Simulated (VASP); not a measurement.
**MgO: single point with r2SCAN**

MgO:

```
Mg O
1.0
     4.20422    0.00000    0.00000
     0.00000   -4.20422    0.00000
     0.00000    0.00000   -4.20422
Mg O
4 4
Direct
  0.00000 0.00000 0.00000
  0.50000 0.50000 0.00000
  0.50000 0.00000 0.50000
  0.00000 0.50000 0.50000
  0.47027 0.00000 0.00000
  0.00000 0.50000 0.00000
  0.00000 0.00000 0.50000
  0.50000 0.50000 0.50000
```

This cell differs from its parent crystal: atom 5 (O) moved +0.125 Å towards its neighbour atom 1 (Mg) at 2.102 Å.

```yaml
Program: VASP 6.6.1
Task: single point
Functional: r2SCAN
Potentials_or_basis: VASP PAW PBE potentials, release 64 (Mg, O)
Cutoff: 520 eV
k_mesh: 6 × 6 × 6
Occupations: gaussian, width 0.05 eV
Spin: no spin polarisation
Dipole_correction: no
Further_INCAR_settings: ALGO = Normal; EDIFF = 1e-06; NBANDS = 26
```

The pressure is -0.7 GPa, the largest force is 1.519 eV/Å and the band gap on the k mesh is 5.63 eV.

Forces on the atoms (eV/Å):
```
Mg  -0.411  0.000  0.000
Mg  -0.209  0.000  0.000
Mg  -0.209  0.000  0.000
Mg   0.040  0.000  0.000
O    1.519  0.000  0.000
O   -0.399  0.000  0.000
O   -0.399  0.000  0.000
O    0.067  0.000  0.000
```

Stress tensor (GPa, compression positive):
```
 0.21  0.00  0.00
 0.00 -1.11  0.00
 0.00  0.00 -1.11
```

Levels at points of the mesh, in eV from the valence-band top:
```csv
k point,band 12,band 13,band 14,band 15,band 16,band 17,band 18,band 19,band 20,band 21
"(0.00, 0.00, 0.00)",-1.37,-1.37,-0.01,0.00,0.00,5.63,10.03,10.03,10.03,11.03
"(0.50, 0.00, 0.00)",-1.79,-0.82,-0.82,-0.68,-0.68,8.86,9.20,12.13,12.14,12.36
"(0.00, 0.50, 0.00)",-1.76,-0.76,-0.75,-0.75,-0.73,8.97,9.03,11.83,12.13,12.51
"(0.50, 0.50, 0.00)",-1.83,-0.75,-0.68,-0.66,-0.61,10.05,10.19,10.80,10.84,12.35
"(0.00, 0.50, 0.50)",-2.01,-0.68,-0.68,-0.67,-0.67,10.31,10.46,10.46,10.50,12.77
"(0.50, 0.50, 0.50)",-0.68,-0.68,-0.68,-0.66,-0.66,8.74,8.83,8.83,8.83,13.80
```

Wall time 2.1 min on 1 thread of AMD EPYC 9R45 96-Core Processor (Zen 5), on a shared host, peak memory 0.19 GiB.

Caveat: the cell differs from its parent crystal (atom 5 (O) moved +0.125 Å towards its neighbour atom 1 (Mg) at 2.102 Å); the PAW data sets were made with another functional, which shifts forces and pressure a little.
